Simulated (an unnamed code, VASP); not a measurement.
**Hf6C5: VASP beside the unnamed code**

The input INCAR:

```
SYSTEM = Hf6C5
  PREC = Accurate
  ENCUT = 520
  EDIFF = 1E-6
  ISMEAR = 0
  SIGMA = 0.1
  LREAL = .False.
  LASPH = .True.
  NELM = 80
  ALGO = Normal
  ISIF = 2
  LWAVE = .False.
  LCHARG = .False.
  LDIPOL = .True.
  IDIPOL = 3
  DIPOL = 0.5 0.5 0.500
  GGA = PS
  NBANDS = 51
```

Contents of KPOINTS:

```
Automatic mesh
0
Gamma
  12 12 1
  0 0 0
```

Contents of POSCAR:

```
Hf6C5
1.0
    3.2578677675      0.0000000000      0.0000000000
   -1.6289338838      2.8213962488      0.0000000000
    0.0000000000      0.0000000000     28.3001894664
Hf C
6 5
Direct
    0.3333333333      0.6666666667      0.2650158936
    0.0000000000      0.0000000000      0.3590095361
    0.6666666667      0.3333333333      0.4530031787
    0.3333333333      0.6666666667      0.5469968213
    0.0000000000      0.0000000000      0.6409904639
    0.6666666667      0.3333333333      0.7349841064
    0.6666666667      0.3333333333      0.3120127149
    0.3333333333      0.6666666667      0.4060063574
    0.0000000000      0.0000000000      0.5000000000
    0.6666666667      0.3333333333      0.5939936426
    0.3333333333      0.6666666667      0.6879872851
```

Input for the unnamed code:

```yaml
crystal:
  lattice:
    - [3.2578677675, 0.0, 0.0]
    - [-1.6289338838, 2.8213962488, 0.0]
    - [0.0, 0.0, 28.3001894664]
  atoms:
    - { symbol: Hf, position: [0.3333333333, 0.6666666667, 0.2650158936] }
    - { symbol: C, position: [0.6666666667, 0.3333333333, 0.3120127149] }
    - { symbol: Hf, position: [0.0, 0.0, 0.3590095361] }
    - { symbol: C, position: [0.3333333333, 0.6666666667, 0.4060063574] }
    - { symbol: Hf, position: [0.6666666667, 0.3333333333, 0.4530031787] }
    - { symbol: C, position: [0.0, 0.0, 0.5] }
    - { symbol: Hf, position: [0.3333333333, 0.6666666667, 0.5469968213] }
    - { symbol: C, position: [0.6666666667, 0.3333333333, 0.5939936426] }
    - { symbol: Hf, position: [0.0, 0.0, 0.6409904639] }
    - { symbol: C, position: [0.3333333333, 0.6666666667, 0.6879872851] }
    - { symbol: Hf, position: [0.6666666667, 0.3333333333, 0.7349841064] }
basis:
  ecutwfc: 420
kpoints:
  mp_grid: { grid: [12, 12, 1] }
hamiltonian:
  xc: pbesol
scf:
  occupations: { method: gaussian, width: 0.1 }
output:
  forces: true
  stress: true
  eigenvalues: true
  write_density: true
  write_potential: true
  elf: true
  volumetric_format: npy
efield:
  axis: 3
  dipole_correction: true
  ramp_width: 0.04
```

Alike in both runs: task single point; functional PBEsol; k mesh 12 × 12 × 1; occupations gaussian, width 0.1 eV; no spin polarisation.

```csv
,VASP,unnamed code
version,VASP 6.6.1,unnamed code
potentials or method,"VASP PAW PBE potentials, release 64 (Hf_pv, C)","scalar-relativistic, plane waves, PAW"
plane-wave cutoff (eV),520,420
valence electrons in the cell,80,176
```

|  | VASP | unnamed code | unnamed code less VASP |
| --- | --- | --- | --- |
| gap on the k mesh at the Fermi level (eV) | none | none | - |
| rms of the force components (eV/Å) | 0.574 | 0.560 | -0.0140 |

VASP's potentials were made for PBE, not for PBEsol. A gap of «none» marks a metal or a gap that the smearing closes. VASP's potentials hold 80 valence electrons a cell and the unnamed code's 176, so a difference there can come from the potentials and not from the codes. The unnamed code's warnings: bands unlocked at the loops exit, eigensolver not converged, forces off the residual converged image, xc potential rough in thin density.

Neither program's run includes spin-orbit coupling.

Time and hardware:

|  | VASP | unnamed code |
| --- | --- | --- |
| wall time | not given | 60 s |
| run on | 1 core | 1 thread |
| processor | Intel Xeon 8481C | Intel Xeon 6975P-C (Granite Rapids) |
| launch command | `mpirun -np 1 vasp_std > vasp.out` | `dft run input.yaml --threads 1 --pin off --max-ram 2560MiB --backend cpu --events-out ev --progress --plain --runs-dir out` |

Each time is that of a single run on a host shared with other jobs, which can slow it. A run may also have computed things that aren't shown. The unnamed code was a development build. These times show the scale of the cost.
